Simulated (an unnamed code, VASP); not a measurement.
# One calculation of Al3Cu2, two programs

```
Al Cu
1.0
     4.10296    0.00000    0.00000
    -2.05148    3.55327    0.00000
     0.00000    0.00000    4.81664
Al Cu
3 2
Direct
  0.00000 0.00000 0.00000
  0.33333 0.66667 0.35089
  0.66667 0.33333 0.64911
  0.33333 0.66667 0.84159
  0.66667 0.33333 0.15841
```

Change from the starting cell: mode 4 frozen in at +0.000 Å, strain +e along z and -e/2 along x and y -0.0233.

Alike in both runs: task single point; functional LDA; k mesh 12 × 12 × 8; occupations gaussian, width 0.15 eV; no spin polarisation.

```csv
,VASP,unnamed code
version,VASP 6.6.1,unnamed code
potentials or method,"VASP PAW LDA potentials, release 64 (Al, Cu)","scalar-relativistic, plane waves, PAW"
plane-wave cutoff (eV),520,520
valence electrons in the cell,31,47
```

```tsv
	VASP	unnamed code	unnamed code less VASP
gap on the k mesh at the Fermi level (eV)	none	none	-
pressure (GPa)	0.8	0.5	-0.36
traceless stress, the component that is largest in VASP (GPa)	5.22	5.16	-0.057
rms of the force components (eV/Å)	0.054	0.053	-0.0007
```

The unnamed code warns that its potentials were made for another functional, while VASP's fit it. LDA's correlation is that of Perdew and Zunger in VASP and of Perdew and Wang (1992) in the unnamed code. Atom by atom the forces differ by 0.002 eV/Å (rms over components). A gap of «none» marks a metal or a gap that the smearing closes. VASP's potentials hold 31 valence electrons a cell and the unnamed code's 47, so a difference there can come from the potentials and not from the codes.

Cost of the runs:

|  | VASP | unnamed code |
| --- | --- | --- |
| wall time | not given | 6.5 s |
| run on | 1 core | 4 threads |
| processor | Intel Xeon 6975P-C (Granite Rapids) | AMD EPYC 7R43 (Zen 3) |
| launch command | `mpirun -np 1 vasp_std > vasp.out` | `dft run input.yaml --threads 4 --pin off --max-ram 8192MiB --backend cpu --events-out ev --progress --plain --runs-dir out` |

Each time is that of a single run on a shared host, so it is rough. A time includes anything else that the run computed. The unnamed code was a development build.
